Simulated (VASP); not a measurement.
# CoNiO2 (P4/mmm) in VASP: a series of runs

The runs below take CoNiO2 through single point, relaxation of cell and atoms, with PBE.

All numbers are computed with VASP 6.6.1; they aren't measurements. Logs are shortened: lines on timing, memory, paths and dates and some standing lists are left out, and cuts for length are marked.

## Step 1: The cell of the first run

Symmetry: P4/mmm, No. 123, tetragonal system. The conventional cell has a = 2.921 Å, b = 2.921 Å, c = 4.135 Å, α = 90.00°, β = 90.00°, γ = 90.00°. Co (site symmetry 4/mmm) has 6 O at 2.07 Å within 2.7 Å. Within 2.7 Å of Ni (site symmetry 4/mmm) lie 6 O at 2.07 Å. O (site symmetry 4/mmm) has 4 Ni at 2.07 Å and 2 Co at 2.07 Å within 2.7 Å. O (site symmetry 4/mmm) has 4 Co at 2.07 Å and 2 Ni at 2.07 Å within 2.7 Å.

## Step 2: Single point, PBE

The input, INCAR:

```
SYSTEM = CoNiO2
ALGO = Normal
EDIFF = 1E-6
ENCUT = 520
GGA = PE
ISIF = 2
ISMEAR = 0
LASPH = .TRUE.
LCHARG = .FALSE.
LREAL = .FALSE.
LWAVE = .FALSE.
NBANDS = 24
NELM = 100
PREC = Accurate
SIGMA = 0.1
```

The input, KPOINTS:

```
k-points
0
G
  14 14 10
  0 0 0
```

The input, POSCAR:

```
CoNiO2
1.0
    2.9214868176      0.0000000000      0.0000000000
    0.0000000000      2.9214868176      0.0000000000
    0.0000000000      0.0000000000      4.1352048695
Co Ni O
1 1 2
Direct
    0.5000000000      0.5000000000      0.5000000000
    0.0000000000      0.0000000000      0.0000000000
    0.5000000000      0.5000000000      0.0000000000
    0.0000000000      0.0000000000      0.5000000000
```

Potentials or basis: VASP PAW PBE potentials, release 64 (Co, Ni, O).

On the command line:

```
$ cat potpaw_PBE.64/Co/POTCAR potpaw_PBE.64/Ni/POTCAR potpaw_PBE.64/O/POTCAR > POTCAR
$ mpirun -np 1 vasp_std > vasp.out
```

OUTCAR:

```text
SYSTEM = CoNiO2
   EDIFF = 1E-6
   ENCUT = 520
   GGA = PE
   ISIF = 2
   ISMEAR = 0
   LASPH = .TRUE.
   LREAL = .FALSE.
   NELM = 100
   PREC = Accurate

 ion  position               nearest neighbor table
   1  0.500  0.500  0.500-   4 2.07   4 2.07   4 2.07   4 2.07   3 2.07   3 2.07   2 2.92   2 2.92
                             2 2.92   2 2.92   2 2.92   2 2.92   2 2.92   2 2.92
   2  0.000  0.000  0.000-   3 2.07   3 2.07   3 2.07   3 2.07   4 2.07   4 2.07   1 2.92   1 2.92
                             1 2.92   1 2.92   1 2.92   1 2.92   1 2.92   1 2.92
   3  0.500  0.500  0.000-   2 2.07   2 2.07   2 2.07   2 2.07   1 2.07   1 2.07
   4  0.000  0.000  0.500-   1 2.07   1 2.07   1 2.07   1 2.07   2 2.07   2 2.07

  LATTYP: Found a simple tetragonal cell.
 ALAT       =     2.9214868176
 C/A-ratio  =     1.4154453289

  Lattice vectors:

 A1 = (   2.9214868176,   0.0000000000,   0.0000000000)
 A2 = (   0.0000000000,   2.9214868176,   0.0000000000)
 A3 = (   0.0000000000,   0.0000000000,   4.1352048695)

Analysis of symmetry for initial positions (statically):
=====================================================================
 Subroutine PRICEL returns:
 Original cell was already a primitive cell.

 Routine SETGRP: Setting up the symmetry group for a
 simple tetragonal supercell.

 Subroutine GETGRP returns: Found 16 space group operations
 (whereof 16 operations were pure point group operations)
 out of a pool of 16 trial point group operations.

The static configuration has the point symmetry D_4h.

Analysis of symmetry for dynamics (positions and initial velocities):
=====================================================================
 Subroutine PRICEL returns:
 Original cell was already a primitive cell.

 Routine SETGRP: Setting up the symmetry group for a
 simple tetragonal supercell.

 Subroutine GETGRP returns: Found 16 space group operations
 (whereof 16 operations were pure point group operations)
 out of a pool of 16 trial point group operations.

The dynamic configuration has the point symmetry D_4h.

 Subroutine INISYM returns: Found 16 space group operations
 (whereof 16 operations are pure point group operations),
 and found     1 'primitive' translations

----------------------------------------------------------------------------------------

                                     Primitive cell

  volume of cell :      35.2943

  direct lattice vectors                    reciprocal lattice vectors
     2.921486818  0.000000000  0.000000000     0.342291464  0.000000000  0.000000000
     0.000000000  2.921486818  0.000000000     0.000000000  0.342291464  0.000000000
     0.000000000  0.000000000  4.135204869     0.000000000  0.000000000  0.241825987

  length of vectors
     2.921486818  2.921486818  4.135204869     0.342291464  0.342291464  0.241825987

  position of ions in fractional coordinates (direct lattice)
     0.500000000  0.500000000  0.500000000
     0.000000000  0.000000000  0.000000000
     0.500000000  0.500000000  0.000000000
     0.000000000  0.000000000  0.500000000

  ion indices of the primitive-cell ions
   primitive index   ion index
                 1           1
                 2           2
                 3           3
                 4           4

----------------------------------------------------------------------------------------

 KPOINTS: k-points

Automatic generation of k-mesh.
 Grid dimensions read from file:
 generate k-points for:   14   14   10

 Generating k-lattice:

  Cartesian coordinates                     Fractional coordinates (reciprocal lattice)
     0.024449390  0.000000000  0.000000000     0.071428571  0.000000000  0.000000000
     0.000000000  0.024449390  0.000000000     0.000000000  0.071428571  0.000000000
     0.000000000  0.000000000  0.024182599     0.000000000  0.000000000  0.100000000

  Length of vectors
     0.024449390  0.024449390  0.024182599

  Shift w.r.t. Gamma in fractional coordinates (k-lattice)
     0.000000000  0.000000000  0.000000000

 Subroutine IBZKPT returns following result:
 ===========================================

 Found    216 irreducible k-points:

 Following reciprocal coordinates:
            Coordinates               Weight
  0.000000  0.000000  0.000000      1.000000
  0.071429  0.000000  0.000000      4.000000
  0.142857  0.000000  0.000000      4.000000
  0.214286  0.000000  0.000000      4.000000
  0.285714  0.000000  0.000000      4.000000
  0.357143  0.000000  0.000000      4.000000
[... 16 lines left out ...]
  0.285714  0.214286  0.000000      8.000000
  0.357143  0.214286  0.000000      8.000000
 [... further k-points ...]
   k-points           NKPTS =    216   k-points in BZ     NKDIM =    216   number of bands    NBANDS=     24
   number of dos      NEDOS =    301   number of ions     NIONS =      4
   total plane-waves  NPLWV =  18432
   dimension x,y,z NGX =    24 NGY =   24 NGZ =   32
   dimension x,y,z NGXF=    48 NGYF=   48 NGZF=   64
   ions per type =               1   1   2
   NGX,Y,Z   is equivalent  to a cutoff of  13.66, 13.66, 12.86 a.u.
   NGXF,Y,Z  is equivalent  to a cutoff of  27.31, 27.31, 25.73 a.u.
 SYSTEM =  CoNiO2
   PREC   = accura    normal or accurate (medium, high low for compatibility)
   ISTART =      0    job   : 0-new  1-cont  2-samecut
   ICHARG =      2    charge: 1-file 2-atom 10-const
   ISPIN  =      1    spin polarized calculation?
   LNONCOLLINEAR =      F non collinear calculations
   LSORBIT =      F    spin-orbit coupling
   LASPH  =      T    aspherical Exc in radial PAW
   ENCUT  =  520.0 eV  38.22 Ry    6.18 a.u.   5.43  5.43  7.69*2*pi/ulx,y,z
   NELM   =    100;   NELMIN=  2; NELMDL= -5     # of ELM steps
   EDIFF  = 0.1E-05   stopping-criterion for ELM
   LREAL  =      F    real-space projection
   EDIFFG = 0.1E-04   stopping-criterion for IOM
   NSW    =      0    number of steps for IOM
   IBRION =     -1    ionic relax: 0-MD 1-quasi-New 2-CG
   NFREE  =      0    steps in history (QN), initial steepest desc. (CG)
   ISIF   =      2    stress and relaxation
   ISYM   =      2    0-nonsym 1-usesym 2-fastsym
   POTIM  = 0.5000    time-step for ionic-motion
   TEBEG  =    0.0;   TEEND  =   0.0 temperature during run
   PSTRESS=    0.0 pullay stress
   NELECT =      31.0000    total number of electrons
   NUPDOWN=      -1.0000    fix difference up-down
   EMIN   =  10.00;   EMAX   =-10.00  energy-range for DOS
   EFERMI =   0.00;   METHOD = LEGACY
   ISMEAR =     0;   SIGMA  =   0.10  broadening in eV -4-tet -1-fermi 0-gaus
   EFERMI_NEDOS =   21; number of points for ismear=-14 and -15
   IALGO  =     38    algorithm
   IMIX   =      4    mixing-type and parameters
     AMIX     =   0.40;   BMIX     =  1.00
     AMIX_MAG =   1.60;   BMIX_MAG =  1.00
  volume/ion in A,a.u.               =       8.82        59.54
  Fermi-wavevector in a.u.,A,eV,Ry     =   1.567811  2.962734 33.443555  2.458032
  Thomas-Fermi vector in A             =   2.669936
   LORBIT       =      0    0 simple, 1 ext, 2 COOP (PROOUT), +10 PAW based schemes
   GGA     = PE    functional components
   LHFCALC =     F    Hartree Fock is set to
   AEXX    =    0.0000 exact exchange contribution
   IVDW    =     0    specifies the selected vdW correction
   LEPSILON=     F    determine dielectric tensor
   LRPA    =     F    only Hartree local field effects (RPA)
 non-spin polarized calculation
 Gauss-broadening in eV      SIGMA  =   0.10
  energy-cutoff  :      520.00
  volume of cell :       35.29
 maximum number of plane-waves:       999
 NGX is ok and might be reduce to    24
   NGX = 11   NGY = 11   NGZ = 15

 number of electron      31.0000020 magnetization

 Free energy of the ion-electron system (eV)
  ---------------------------------------------------
  ext. energy  EPLUGINS =         0.00000000
  ---------------------------------------------------
  free energy    TOTEN  =       -24.09648539 eV

  energy without entropy =      -24.07239713  energy(sigma->0) =      -24.08444126

 E-fermi :   8.7176     XC(G=0): -12.9113

 val. band max:        8.7121285427   @ k =   0.3571   0.2143   0.5000
 cond. band min:       8.7177461632   @ k =   0.0714   0.0000   0.2000
 fundamental gap:      0.0056176205
 Fermi energy:         8.7175665123

 k-point     1 :       0.0000    0.0000    0.0000
  band No.  band energies     occupation
      1     -12.2527      2.00000
      2     -10.7858      2.00000
      3       1.3283      2.00000
      4       3.9480      2.00000
      5       3.9480      2.00000
      6       5.2397      2.00000
[... 16 lines left out ...]
     23      25.8402      0.00000
     24      25.8402      0.00000

 k-point     2 :       0.0714    0.0000    0.0000
  band No.  band energies     occupation
      1     -12.2120      2.00000
      2     -10.7742      2.00000
      3       1.3609      2.00000
      4       3.6721      2.00000
      5       3.8694      2.00000
      6       4.9006      2.00000
[... 16 lines left out ...]
     23      25.6031      0.00000
     24      25.7645      0.00000

 k-point     3 :       0.1429    0.0000    0.0000
  band No.  band energies     occupation
      1     -12.0946      2.00000
      2     -10.7443      2.00000
      3       1.4583      2.00000
      4       3.0701      2.00000
      5       3.6728      2.00000
      6       4.1643      2.00000
[... 16 lines left out ...]
     23      24.3776      0.00000
     24      25.5513      0.00000

 k-point     4 :       0.2143    0.0000    0.0000
  band No.  band energies     occupation
      1     -11.9109      2.00000
      2     -10.7100      2.00000
      3       1.6191      2.00000
      4       2.3996      2.00000
      5       3.3315      2.00000
      6       3.4347      2.00000
[... 16 lines left out ...]
     23      23.1773      0.00000
     24      25.2413      0.00000

 k-point     5 :       0.2857    0.0000    0.0000
  band No.  band energies     occupation
      1     -11.6791      2.00000
      2     -10.6921      2.00000
      3       1.7983      2.00000
      4       1.8405      2.00000
      5       2.5437      2.00000
      6       3.2179      2.00000
[... 451 lines left out ...]
 k-point    22 :       0.2143    0.2143    0.0000
  band No.  band energies     occupation
      1     -11.6378      2.00000
      2     -10.6690      2.00000
      3       1.9290      2.00000
      4       2.2690      2.00000
      5       2.4037      2.00000
      6       2.6553      2.00000
[... 16 lines left out ...]
     23      22.8690      0.00000
     24      22.9618      0.00000

 k-point    23 :       0.2857    0.2143    0.0000
  band No.  band energies     occupation
      1     -11.4552      2.00000
      2     -10.6653      2.00000
      3       1.8715      2.00000
      4       2.0190      2.00000
      5       2.1618      2.00000
      6       2.6902      2.00000
[... 16 lines left out ...]
     23      22.3800      0.00000
     24      22.3813      0.00000

 k-point    24 :       0.3571    0.2143    0.0000
  band No.  band energies     occupation
      1     -11.2578      2.00000
      2     -10.6909      2.00000
      3       1.5525      2.00000
      4       1.6489      2.00000
      5       2.4498      2.00000
      6       2.8152      2.00000
[... 16 lines left out ...]
     23      21.2588      0.00000
     24      21.6762      0.00000

 [... further k-points ...]
[... 5 lines left out ...]
  --------------------------------------------------------------------------------------
  -------------------------------------------------------------------------------------
  Total        0.0131561      0.0131561      0.0093944      0.0000000      0.0000000      0.0000000
  in kB        0.5972168      0.5972168      0.4264585      0.0000000      0.0000000      0.0000000
  external PRESSURE =       0.5402973 kB  Pullay stress =       0.0000000 kB

 VOLUME and BASIS-vectors are now :
 -----------------------------------------------------------------------------
  energy-cutoff  :      520.00
  volume of cell :       35.29
      direct lattice vectors                 reciprocal lattice vectors
     2.921486818  0.000000000  0.000000000     0.342291464  0.000000000  0.000000000
     0.000000000  2.921486818  0.000000000     0.000000000  0.342291464  0.000000000
     0.000000000  0.000000000  4.135204869     0.000000000  0.000000000  0.241825987

 POSITION                                       TOTAL-FORCE (eV/Angst)
 -----------------------------------------------------------------------------------
      1.46074      1.46074      2.06760         0.000000      0.000000      0.000000
      0.00000      0.00000      0.00000         0.000000      0.000000      0.000000
      1.46074      1.46074      0.00000         0.000000      0.000000      0.000000
      0.00000      0.00000      2.06760         0.000000      0.000000      0.000000
 -----------------------------------------------------------------------------------
    total drift:                                0.000000     -0.000000     -0.000000

  FREE ENERGIE OF THE ION-ELECTRON SYSTEM (eV)
  ---------------------------------------------------
  free  energy   TOTEN  =       -24.0964853889 eV

  energy  without entropy=      -24.0723971268  energy(sigma->0) =      -24.08444126
```

Run time: 5.7 min. Hardware: 1 thread of AMD EPYC 7R13, shared host; peak memory 0.27 GiB.

Results:

| Item | Value |
| --- | --- |
| Free energy | -24.0965 eV |
| Pressure | 0.1 GPa |

Caveat: an odd number of electrons without spin polarisation forces a metal; a magnetic or distorted state may lie lower; the run has no spin polarisation; semilocal functionals often make such compounds metallic where correlation or magnetic order opens a gap, which also shifts bond lengths. Spin polarisation is off, so any magnetic state and its effect on volume and gap are missing.

## Step 3: Relaxation of cell and atoms, PBE

This run uses another cell than the first one, of 9.59 Å³/atom, 1.087 times its volume.

The input, INCAR:

```
SYSTEM = CoNiO2
ALGO = Normal ; EDIFF = 1E-7
EDIFFG = -0.01 ; ENCUT = 600
GGA = PE ; IBRION = 2
ISIF = 3 ; ISMEAR = 0
LASPH = .TRUE. ; LCHARG = .FALSE.
LREAL = .FALSE. ; LWAVE = .FALSE.
NELM = 80 ; NSW = 80
PREC = Accurate ; SIGMA = 0.1
```

KPOINTS is that of step 2.

The input, POSCAR:

```
CoNiO2
1.0
    3.0143330000      0.0000000000      0.0000000000
    0.0000000000      3.0143330000      0.0000000000
    0.0000000000      0.0000000000      4.2222850000
Co Ni O
1 1 2
Direct
    0.5000000000      0.5000000000      0.5000000000
    0.0000000000      0.0000000000      0.0000000000
    0.5000000000      0.5000000000      0.0000000000
    0.0000000000      0.0000000000      0.5000000000
```

Potentials or basis: VASP PAW PBE potentials, release 64 (Co, Ni, O).

On the command line:

```
$ cat potpaw_PBE.64/Co/POTCAR potpaw_PBE.64/Ni/POTCAR potpaw_PBE.64/O/POTCAR > POTCAR
$ mpirun -np 1 vasp_std > vasp.out
```

It took 36 min on 1 thread of AMD EPYC 7R13, shared host; peak memory 0.32 GiB.

It converged, with:

- Free energy: -24.1085 eV
- Relaxed volume: 8.81 Å³/atom
- Relaxed cell: a = 2.921 Å, b = 2.921 Å, c = 4.133 Å, α = 90.00°, β = 90.00°, γ = 90.00°
- Space group after relaxing (to 0.05 Å): P4/mmm (No. 123)
- Energy gained by relaxing: 39.6 meV/atom
- Ionic steps: 9
- Pressure after relaxing: 0.0 GPa

The path:
```csv
step,energy change (eV),largest force (eV/Å),pressure (GPa),volume (Å³)
1,0.0000,0.0000,-14.97,38.36
2,-0.1000,0.0000,11.65,33.60
3,-0.1574,0.0000,-0.04,35.27
4,-0.1573,0.0000,0.32,35.20
5,-0.1579,0.0000,0.35,35.20
6,-0.1582,0.0000,0.42,35.19
7,-0.1582,0.0000,0.37,35.19
8,-0.1582,0.0000,-0.43,35.32
9,-0.1583,0.0000,-0.02,35.25
```

Final structure:
```xyz
4
Lattice="2.9205 0.0000 0.0000 0.0000 2.9205 0.0000 0.0000 0.0000 4.1333" Properties=species:S:1:pos:R:3 pbc="T T T"
Co    1.4603    1.4603    2.0666
Ni    0.0000    0.0000    0.0000
O     1.4603    1.4603    0.0000
O     0.0000    0.0000    2.0666
```

Levels at points of the mesh, in eV from the Fermi level:
| k point | band 13 | band 14 | band 15 | band 16 | band 17 | band 18 | band 19 |
| --- | --- | --- | --- | --- | --- | --- | --- |
| (0.00, 0.00, 0.00) | -1.51 | -1.47 | -0.85 | -0.49 | -0.49 | -0.28 | 1.79 |
| (0.50, 0.00, 0.00) | -0.58 | -0.58 | -0.45 | -0.01 | 1.22 | 1.75 | 7.19 |
| (0.50, 0.50, 0.00) | -0.82 | -0.53 | -0.53 | -0.35 | -0.25 | -0.15 | 6.50 |
| (0.00, 0.00, 0.50) | -0.95 | -0.94 | -0.42 | -0.42 | -0.36 | 0.20 | 5.54 |
| (0.50, 0.00, 0.50) | -0.41 | -0.30 | 1.25 | 1.33 | 1.79 | 1.84 | 5.61 |
| (0.50, 0.50, 0.50) | -0.82 | -0.77 | -0.25 | -0.22 | 0.00 | 0.64 | 8.82 |

Caveat: an odd number of electrons without spin polarisation forces a metal; a magnetic or distorted state may lie lower; the run has no spin polarisation; semilocal functionals often make such compounds metallic where correlation or magnetic order opens a gap, which also shifts bond lengths.
